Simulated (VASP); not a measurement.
# InGaO (P6/mmm) in VASP: a series of runs

Runs on InGaO. Level: PBE. Tasks: single point, relaxation of cell and atoms.

Everything below comes from runs of VASP 6.6.1. Logs are shortened: lines on timing, memory, paths and dates and some standing lists are left out, and cuts for length are marked.

### Step 1. The cell of the first run

The structure is hexagonal, space group P6/mmm (No. 191). Conventional cell: a = 4.784 Å, b = 4.784 Å, c = 8.745 Å, α = 90.00°, β = 90.00°, γ = 120.00°. Within 2.7 Å of In (site symmetry 6mm) lie 1 O at 2.06 Å. Within 3.6 Å of Ga (site symmetry -6m2) lie 3 Ga at 2.76 Å and 6 In at 3.21 Å. Within 1.8 Å of O (site symmetry 6mm) lie 1 O at 1.35 Å.

### Step 2. Single point, PBE

INCAR reads:

```
SYSTEM = InGaO
PREC = Accurate
ENCUT = 520
EDIFF = 1E-6
ISMEAR = 0
SIGMA = 0.15
LREAL = .False.
LASPH = .True.
NELM = 80
ALGO = Normal
ISIF = 2
LWAVE = .False.
LCHARG = .False.
GGA = PE
NBANDS = 41
```

KPOINTS reads:

```
regular mesh
0
Gamma
  3 3 2
  0 0 0
```

POSCAR reads:

```
InGaO
1.0
    4.7841550956      0.0000000000      0.0000000000
   -2.3920775478      4.1431998485      0.0000000000
    0.0000000000      0.0000000000      8.7448687912
In Ga O
2 2 2
Direct
    0.0000000000      0.0000000000      0.6869207688
    0.0000000000      0.0000000000      0.3130792312
    0.3333333333      0.6666666667      0.5000000000
    0.6666666667      0.3333333333      0.5000000000
    0.0000000000      0.0000000000      0.9226721666
    0.0000000000      0.0000000000      0.0773278334
```

Potentials or basis: VASP PAW PBE potentials, release 64 (In_d, Ga_d, O).

The run is started by

```console
cat potpaw_PBE.64/In_d/POTCAR potpaw_PBE.64/Ga_d/POTCAR potpaw_PBE.64/O/POTCAR > POTCAR
mpirun -np 1 vasp_std > vasp.out
```

OUTCAR:

```text
SYSTEM = InGaO
   PREC = Accurate
   ENCUT = 520
   EDIFF = 1E-6
   ISMEAR = 0
   LREAL = .False.
   LASPH = .True.
   NELM = 80
   ISIF = 2
   GGA = PE

 ion  position               nearest neighbor table
   1  0.000  0.000  0.687-   5 2.06   4 3.21   3 3.21   4 3.21   3 3.21   4 3.21   3 3.21   2 3.27

   2  0.000  0.000  0.313-   6 2.06   4 3.21   3 3.21   4 3.21   3 3.21   4 3.21   3 3.21   1 3.27

   3  0.333  0.667  0.500-   4 2.76   4 2.76   4 2.76   1 3.21   2 3.21   2 3.21   1 3.21   2 3.21
                             1 3.21
   4  0.667  0.333  0.500-   3 2.76   3 2.76   3 2.76   1 3.21   2 3.21   1 3.21   2 3.21   1 3.21
                             2 3.21
   5  0.000  0.000  0.923-   6 1.35   1 2.06
   6  0.000  0.000  0.077-   5 1.35   2 2.06

  LATTYP: Found a hexagonal cell.
 ALAT       =     4.7841550956
 C/A-ratio  =     1.8278815416

  Lattice vectors:

 A1 = (   4.7841550956,   0.0000000000,   0.0000000000)
 A2 = (  -2.3920775478,   4.1431998485,   0.0000000000)
 A3 = (   0.0000000000,   0.0000000000,   8.7448687912)

Analysis of symmetry for initial positions (statically):
=====================================================================
 Subroutine PRICEL returns:
 Original cell was already a primitive cell.

 Routine SETGRP: Setting up the symmetry group for a
 hexagonal supercell.

 Subroutine GETGRP returns: Found 24 space group operations
 (whereof 24 operations were pure point group operations)
 out of a pool of 24 trial point group operations.

The static configuration has the point symmetry D_6h.

Analysis of symmetry for dynamics (positions and initial velocities):
=====================================================================
 Subroutine PRICEL returns:
 Original cell was already a primitive cell.

 Routine SETGRP: Setting up the symmetry group for a
 hexagonal supercell.

 Subroutine GETGRP returns: Found 24 space group operations
 (whereof 24 operations were pure point group operations)
 out of a pool of 24 trial point group operations.

The dynamic configuration has the point symmetry D_6h.

 Subroutine INISYM returns: Found 24 space group operations
 (whereof 24 operations are pure point group operations),
 and found     1 'primitive' translations

----------------------------------------------------------------------------------------

                                     Primitive cell

  volume of cell :     173.3383

  direct lattice vectors                    reciprocal lattice vectors
     4.784155096  0.000000000  0.000000000     0.209023324  0.120679672  0.000000000
    -2.392077548  4.143199849  0.000000000     0.000000000  0.241359345  0.000000000
     0.000000000  0.000000000  8.744868791     0.000000000  0.000000000  0.114352773

  length of vectors
     4.784155096  4.784155096  8.744868791     0.241359345  0.241359345  0.114352773

  position of ions in fractional coordinates (direct lattice)
     0.000000000  0.000000000  0.686920769
     0.000000000  0.000000000  0.313079231
     0.333333333  0.666666667  0.500000000
     0.666666667  0.333333333  0.500000000
     0.000000000  0.000000000  0.922672167
     0.000000000  0.000000000  0.077327833

  ion indices of the primitive-cell ions
   primitive index   ion index
                 1           1
                 2           2
                 3           3
                 4           4
                 5           5
                 6           6

----------------------------------------------------------------------------------------

 KPOINTS: regular mesh

Automatic generation of k-mesh.
 Grid dimensions read from file:
 generate k-points for:    3    3    2

 Generating k-lattice:

  Cartesian coordinates                     Fractional coordinates (reciprocal lattice)
     0.069674441  0.040226557  0.000000000     0.333333333  0.000000000  0.000000000
     0.000000000  0.080453115  0.000000000     0.000000000  0.333333333  0.000000000
     0.000000000  0.000000000  0.057176387     0.000000000  0.000000000  0.500000000

  Length of vectors
     0.080453115  0.080453115  0.057176387

  Shift w.r.t. Gamma in fractional coordinates (k-lattice)
     0.000000000  0.000000000  0.000000000

 Subroutine IBZKPT returns following result:
 ===========================================

 Found      6 irreducible k-points:

 Following reciprocal coordinates:
            Coordinates               Weight
  0.000000  0.000000  0.000000      1.000000
  0.333333 -0.000000  0.000000      6.000000
  0.333333  0.333333  0.000000      2.000000
  0.000000  0.000000  0.500000      1.000000
  0.333333 -0.000000  0.500000      6.000000
  0.333333  0.333333  0.500000      2.000000
   k-points           NKPTS =      6   k-points in BZ     NKDIM =      6   number of bands    NBANDS=     41
   number of dos      NEDOS =    301   number of ions     NIONS =      6
   total plane-waves  NPLWV =  90720
   dimension x,y,z NGX =    36 NGY =   36 NGZ =   70
   dimension x,y,z NGXF=    72 NGYF=   72 NGZF=  140
   ions per type =               2   2   2
   NGX,Y,Z   is equivalent  to a cutoff of  12.51, 12.51, 13.31 a.u.
   NGXF,Y,Z  is equivalent  to a cutoff of  25.02, 25.02, 26.61 a.u.
 SYSTEM =  InGaO
   PREC   = accura    normal or accurate (medium, high low for compatibility)
   ISTART =      0    job   : 0-new  1-cont  2-samecut
   ICHARG =      2    charge: 1-file 2-atom 10-const
   ISPIN  =      1    spin polarized calculation?
   LNONCOLLINEAR =      F non collinear calculations
   LSORBIT =      F    spin-orbit coupling
   LASPH  =      T    aspherical Exc in radial PAW
   ENCUT  =  520.0 eV  38.22 Ry    6.18 a.u.   8.90  8.90 16.26*2*pi/ulx,y,z
   NELM   =     80;   NELMIN=  2; NELMDL= -5     # of ELM steps
   EDIFF  = 0.1E-05   stopping-criterion for ELM
   LREAL  =      F    real-space projection
   EDIFFG = 0.1E-04   stopping-criterion for IOM
   NSW    =      0    number of steps for IOM
   IBRION =     -1    ionic relax: 0-MD 1-quasi-New 2-CG
   NFREE  =      0    steps in history (QN), initial steepest desc. (CG)
   ISIF   =      2    stress and relaxation
   ISYM   =      2    0-nonsym 1-usesym 2-fastsym
   POTIM  = 0.5000    time-step for ionic-motion
   TEBEG  =    0.0;   TEEND  =   0.0 temperature during run
   PSTRESS=    0.0 pullay stress
   NELECT =      64.0000    total number of electrons
   NUPDOWN=      -1.0000    fix difference up-down
   EMIN   =  10.00;   EMAX   =-10.00  energy-range for DOS
   EFERMI =   0.00;   METHOD = LEGACY
   ISMEAR =     0;   SIGMA  =   0.15  broadening in eV -4-tet -1-fermi 0-gaus
   EFERMI_NEDOS =   21; number of points for ismear=-14 and -15
   IALGO  =     38    algorithm
   IMIX   =      4    mixing-type and parameters
     AMIX     =   0.40;   BMIX     =  1.00
     AMIX_MAG =   1.60;   BMIX_MAG =  1.00
  volume/ion in A,a.u.               =      28.89       194.96
  Fermi-wavevector in a.u.,A,eV,Ry     =   1.174456  2.219400 18.767148  1.379346
  Thomas-Fermi vector in A             =   2.310853
   LORBIT       =      0    0 simple, 1 ext, 2 COOP (PROOUT), +10 PAW based schemes
   GGA     = PE    functional components
   LHFCALC =     F    Hartree Fock is set to
   AEXX    =    0.0000 exact exchange contribution
   IVDW    =     0    specifies the selected vdW correction
   LEPSILON=     F    determine dielectric tensor
   LRPA    =     F    only Hartree local field effects (RPA)
 non-spin polarized calculation
 Gauss-broadening in eV      SIGMA  =   0.15
  energy-cutoff  :      520.00
  volume of cell :      173.34
 maximum number of plane-waves:      4692
 NGX is ok and might be reduce to    36
   NGX = 17   NGY = 17   NGZ = 33

 number of electron      63.9999986 magnetization

 Free energy of the ion-electron system (eV)
  ---------------------------------------------------
  ext. energy  EPLUGINS =         0.00000000
  ---------------------------------------------------
  free energy    TOTEN  =       -20.02989824 eV

  energy without entropy =      -19.99061850  energy(sigma->0) =      -20.01025837

 E-fermi :   1.6761     XC(G=0):  -7.7451

 val. band max:        1.4743604581   @ k =   0.3333  -0.0000   0.5000
 cond. band min:       1.7490321398   @ k =   0.0000   0.0000   0.0000
 fundamental gap:      0.2746716817
 Fermi energy:         1.6761063890

 k-point     1 :       0.0000    0.0000    0.0000
  band No.  band energies     occupation
      1     -21.1570      2.00000
      2     -14.2958      2.00000
      3     -13.1285      2.00000
      4     -13.0901      2.00000
      5     -13.0901      2.00000
      6     -13.0528      2.00000
[... 33 lines left out ...]
     40       6.3504      0.00000
     41       7.4465      0.00000

 k-point     2 :       0.3333   -0.0000    0.0000
  band No.  band energies     occupation
      1     -21.1552      2.00000
      2     -14.2938      2.00000
      3     -13.1495      2.00000
      4     -13.1314      2.00000
      5     -13.0936      2.00000
      6     -13.0856      2.00000
[... 33 lines left out ...]
     40       6.6621      0.00000
     41       8.3904      0.00000

 k-point     3 :       0.3333    0.3333    0.0000
  band No.  band energies     occupation
      1     -21.1544      2.00000
      2     -14.2927      2.00000
      3     -13.1809      2.00000
      4     -13.0992      2.00000
      5     -13.0992      2.00000
      6     -13.0815      2.00000
[... 33 lines left out ...]
     40       6.7599      0.00000
     41       8.5538      0.00000

 k-point     4 :       0.0000    0.0000    0.5000
  band No.  band energies     occupation
      1     -21.1566      2.00000
      2     -14.3586      2.00000
      3     -13.1081      2.00000
      4     -13.0901      2.00000
      5     -13.0901      2.00000
      6     -13.0528      2.00000
[... 33 lines left out ...]
     40       6.1763      0.00000
     41       6.3415      0.00000

 k-point     5 :       0.3333   -0.0000    0.5000
  band No.  band energies     occupation
      1     -21.1547      2.00000
      2     -14.3562      2.00000
      3     -13.1494      2.00000
      4     -13.1313      2.00000
      5     -13.0874      2.00000
      6     -13.0857      2.00000
[... 33 lines left out ...]
     40       6.8751      0.00000
     41       8.7740      0.00000

 k-point     6 :       0.3333    0.3333    0.5000
  band No.  band energies     occupation
      1     -21.1539      2.00000
      2     -14.3551      2.00000
      3     -13.1774      2.00000
      4     -13.0992      2.00000
      5     -13.0992      2.00000
      6     -13.0878      2.00000
[... 33 lines left out ...]
     40       8.1027      0.00000
     41       8.1027      0.00000

------------------------ aborting loop because EDIFF is reached ----------------------------------------

  FORCE on cell =-STRESS in cart. coord.  units (eV):
  Direction    XX          YY          ZZ          XY          YZ          ZX
  --------------------------------------------------------------------------------------
  -------------------------------------------------------------------------------------
  Total        0.4168006      0.4168006      0.8412369      0.0000000      0.0000000      0.0000000
  in kB        3.8525161      3.8525161      7.7756095      0.0000000      0.0000000      0.0000000
  external PRESSURE =       5.1602139 kB  Pullay stress =       0.0000000 kB

 VOLUME and BASIS-vectors are now :
 -----------------------------------------------------------------------------
  energy-cutoff  :      520.00
  volume of cell :      173.34
      direct lattice vectors                 reciprocal lattice vectors
     4.784155096  0.000000000  0.000000000     0.209023324  0.120679672  0.000000000
    -2.392077548  4.143199849  0.000000000     0.000000000  0.241359345  0.000000000
     0.000000000  0.000000000  8.744868791     0.000000000  0.000000000  0.114352773

 POSITION                                       TOTAL-FORCE (eV/Angst)
 -----------------------------------------------------------------------------------
      0.00000      0.00000      6.00703        -0.000000     -0.000000     -0.019977
      0.00000      0.00000      2.73784         0.000000      0.000000      0.019977
     -0.00000      2.76213      4.37243         0.000000      0.000000      0.000000
      2.39208      1.38107      4.37243         0.000000     -0.000000      0.000000
      0.00000      0.00000      8.06865        -0.000000     -0.000000     -0.243046
      0.00000      0.00000      0.67622         0.000000      0.000000      0.243046
 -----------------------------------------------------------------------------------
    total drift:                                0.000000      0.000000     -0.000000

  FREE ENERGIE OF THE ION-ELECTRON SYSTEM (eV)
  ---------------------------------------------------
  free  energy   TOTEN  =       -20.0298982408 eV

  energy  without entropy=      -19.9906184994  energy(sigma->0) =      -20.01025837
```

It took 46 s on 1 thread of Intel Xeon 6975P-C (Granite Rapids), shared host; peak memory 0.29 GiB.

What came out:

- Free energy: -20.0299 eV
- Pressure: 0.5 GPa
- Largest force: 0.243 eV/Å
- Band gap on the k mesh: zero (band 32 reaches 2.03 eV, above the bottom of band 33 at 1.30 eV)

Forces on the atoms (eV/Å):
```
In   0.000  0.000 -0.020
In   0.000  0.000  0.020
Ga   0.000  0.000  0.000
Ga   0.000  0.000  0.000
O    0.000  0.000 -0.243
O    0.000  0.000  0.243
```

Stress tensor (GPa, compression positive):
```
0.39 0.00 0.00
0.00 0.39 0.00
0.00 0.00 0.78
```

Caveat: the k points lie up to 0.51 Å⁻¹ apart; spin-orbit coupling is left out, which moves the levels of the heavy elements.

[end of part 1 of 2]
